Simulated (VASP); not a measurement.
Here is a VASP 6.6.1 calculation.

Contents of INCAR:

```
SYSTEM = GaSb
PREC     = Accurate       ! precision mode
ENCUT    = 500            ! plane-wave cutoff, eV
EDIFF    = 1E-7           ! SCF threshold, eV
ISMEAR   = 0              ! smearing method
SIGMA    = 0.1            ! smearing width, eV
LREAL    = .FALSE.        ! projectors in reciprocal space
LASPH    = .TRUE.         ! aspherical terms in the spheres
NELM     = 120            ! most SCF steps
ALGO     = Normal         ! electronic algorithm
ISIF     = 3              ! what is computed and relaxed
LWAVE    = .FALSE.        ! write WAVECAR
LCHARG   = .FALSE.        ! write CHGCAR
GGA      = PE             ! functional
IBRION   = 2              ! ionic algorithm
NSW      = 80             ! ionic steps
EDIFFG   = -0.01          ! ionic threshold
GGA_COMPAT= .FALSE.      
NELMIN   = 4
```

Contents of KPOINTS:

```
regular mesh
0
G
  10 10 10
  0 0 0
```

File POSCAR:

```
GaSb
1.0
    4.6375825458      0.0000000000      0.0000000000
    0.0000000000      4.6375825458      0.0000000000
    0.0000000000      0.0000000000      4.6747893442
Ga Sb
2 2
Direct
    0.5000000000      0.5000000000      0.0000000000
    0.0000000000      0.0000000000      0.0000000000
    0.5000000000      0.0000000000      0.3939099258
    0.0000000000      0.5000000000      0.6060900742
```

Potentials or basis: VASP PAW PBE potentials, release 64 (Ga_d, Sb).

Run with:

```bash
$ cat potpaw_PBE.64/Ga_d/POTCAR potpaw_PBE.64/Sb/POTCAR > POTCAR
$ mpirun -np 1 vasp_std > vasp.out
```

**Question.** What does it give for the band gap on the k mesh?

**Answer.** Zero (bands 18 and 19 overlap by 2.23 eV).

**Question.** Predict the space group after relaxing (to 0.1 Å).

**Answer.** P4/nmm (No. 129).

**Question.** What does it give for the relaxed volume?

**Answer.** 25.76 Å³/atom.

**Question.** Estimate the relaxed cell.

**Answer.** a = 4.551 Å, b = 4.551 Å, c = 4.975 Å, α = 90.00°, β = 90.00°, γ = 90.00°.

Step by step:
```tsv
step	energy change (eV)	largest force (eV/Å)	pressure (GPa)	volume (Å³)
1	0.0000	0.4724	-1.16	100.54
2	-0.0306	0.3978	0.22	97.92
3	-0.0349	0.3321	1.03	96.58
4	-0.0579	0.2237	0.81	97.34
5	-0.0720	0.0402	0.52	98.56
6	-0.0812	0.0909	-0.29	100.36
7	-0.0823	0.1154	-0.68	101.31
8	-0.0887	0.1093	-0.52	101.25
9	-0.0979	0.1044	-0.15	101.08
10	-0.0982	0.0751	0.72	100.58
11	-0.1011	0.0917	0.29	100.84
12	-0.1035	0.0883	0.06	101.66
13	-0.1046	0.0862	-0.17	102.47
14	-0.1047	0.0856	-0.27	102.81
15	-0.1064	0.0136	0.04	102.74
16	-0.1064	0.0071	0.07	102.73
17	-0.1064	0.0054	0.09	102.73
18	-0.1065	0.0002	-0.02	103.03
```

Caveat: spin-orbit coupling is left out, which moves the levels of the heavy elements.

Run time: the PBE cell relaxation behind this (4 atoms in its input) took 54 min (wall time) on one MPI rank of virtual AMD Turin. The host was shared, so the time is rough.
